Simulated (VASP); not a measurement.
Input of a VASP 6.6.1 run:

The input INCAR:

```
  PREC = Accurate
  ENCUT = 500
  EDIFF = 1E-6
  ISMEAR = 0
  SIGMA = 0.1
  LREAL = False
  LASPH = True
  NELM = 120
  ALGO = Normal
  ISIF = 2
  LWAVE = False
  LCHARG = True
  GGA = PE
  LELF = True
  LVHAR = True
  NBANDS = 24
  GGA_COMPAT = False
```

File KPOINTS:

```
regular mesh
0
Gamma
  6 6 6
```

Contents of POSCAR:

```
Te3W
1.0
   -2.3447735098      2.3447735098      5.2376758920
    2.3447735098     -2.3447735098      5.2376758920
    2.3447735098      2.3447735098     -5.2376758920
Te W
3 1
Direct
    0.5000000000      0.5000000000      0.0000000000
    0.2500000000      0.7500000000      0.5000000000
    0.7500000000      0.2500000000      0.5000000000
    0.0000000000      0.0000000000      0.0000000000
```

Potentials or basis: VASP PAW PBE potentials, release 64 (Te, W_sv).

The run is started by

```console
$ cat potpaw_PBE.64/Te/POTCAR potpaw_PBE.64/W_sv/POTCAR > POTCAR
$ mpirun -np 1 vasp_std > vasp.out
```

(1) Estimate the band gap on the k mesh.

(2) Predict the pressure.

Answers

(1) zero (bands 16 and 17 overlap by 0.99 eV).

(2) -10.4 GPa.

Caveat: the cell stands under tension; spin-orbit coupling is left out, which moves the levels of the heavy elements.

The PBE single point behind this (4 atoms in its input) took 59 s of wall time on one MPI rank of Intel Xeon 6975P-C (Granite Rapids). The host was shared with other jobs.
